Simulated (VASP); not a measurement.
Input of a VASP 6.6.1 run:

File INCAR:

```
SYSTEM = Zr2Al
ALGO = Fast
EDIFF = 1E-6
ENCUT = 520
GGA = PE
ISIF = 2
ISMEAR = 0
LASPH = .TRUE.
LCHARG = .FALSE.
LREAL = .FALSE.
LWAVE = .FALSE.
NBANDS = 36
NELM = 100
PREC = Accurate
SIGMA = 0.1
```

File KPOINTS:

```
k-points
0
G
  8 8 8
  0 0 0
```

POSCAR

```
Zr2Al
1.0
   -3.4188997386      3.4188997386      2.7011367221
    3.4188997386     -3.4188997386      2.7011367221
    3.4188997386      3.4188997386     -2.7011367221
Zr Al
4 2
Direct
    0.3483295592      0.1516704408      0.5000000000
    0.8483295592      0.3483295592      0.1966591184
    0.6516704408      0.8483295592      0.5000000000
    0.1516704408      0.6516704408      0.8033408816
    0.2500000000      0.2500000000      0.0000000000
    0.7500000000      0.7500000000      0.0000000000
```

Potentials or basis: VASP PAW PBE potentials, release 64 (Zr_sv, Al).

Command:

```sh
$ cat potpaw_PBE.64/Zr_sv/POTCAR potpaw_PBE.64/Al/POTCAR > POTCAR
$ mpirun -np 1 vasp_std > vasp.out
```

(1) Estimate the pressure.

(2) What does it give for the largest force?

## Answers

(1) 0.0 GPa.

(2) 0.003 eV/Å.

Cost: the PBE single point behind this (6 atoms in its input) took 9.2 min of wall time on one MPI rank of Intel Xeon Platinum 8259CL (Skylake/Cascade Lake). The host was shared with other jobs, which can slow a run.
